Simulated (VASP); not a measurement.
Wanted: the native input for a VASP 6.6.1 run.

```
Task                   : single point
Functional             : PBE
Potentials or basis    : VASP PAW PBE potentials, release 64 (Ba_sv, O)
Cutoff                 : 600 eV
k mesh                 : 8 × 8 × 8
Occupations            : gaussian, width 0.013 eV
Spin                   : no spin polarisation
Dipole correction      : no
Further INCAR settings : ALGO = Normal; EDIFF = 1e-06; NBANDS = 15
```

The structure of BaO lies in POSCAR:

```
BaO
1.0
    0.0000000000      2.7500000000      2.7500000000
    2.7500000000      0.0000000000      2.7500000000
    2.7500000000      2.7500000000      0.0000000000
Ba O
1 1
Direct
    0.0000000000      0.0000000000      0.0000000000
    0.5000000000      0.5000000000      0.5000000000
```

These files were run (other wordings do the same):

INCAR

```
SYSTEM = BaO
PREC = Accurate
ENCUT = 600
EDIFF = 1E-6
ISMEAR = 0
SIGMA = 0.013000000000000001
LREAL = .False.
LASPH = .True.
NELM = 120
ALGO = Normal
ISIF = 2
LWAVE = .False.
LCHARG = .True.
GGA = PE
LELF = .True.
LVHAR = .True.
NBANDS = 15
GGA_COMPAT = .False.
```

KPOINTS

```
regular mesh
0
Gamma
  8 8 8
  0 0 0
```

Potentials or basis: VASP PAW PBE potentials, release 64 (Ba_sv, O).

Run with:

```console
$ cat potpaw_PBE.64/Ba_sv/POTCAR potpaw_PBE.64/O/POTCAR > POTCAR
$ mpirun -np 1 vasp_std > vasp.out
```

Results of the run:

```
Pressure               : 4.8 GPa
Band gap on the k mesh : 1.90 eV, direct
```

Caveat: spin-orbit coupling is left out, which moves the levels of the heavy elements.

Run time: 17 s on 1 thread of Intel(R) Xeon(R) Platinum 8488C (Sapphire Rapids), on a shared host, peak memory 0.18 GiB.
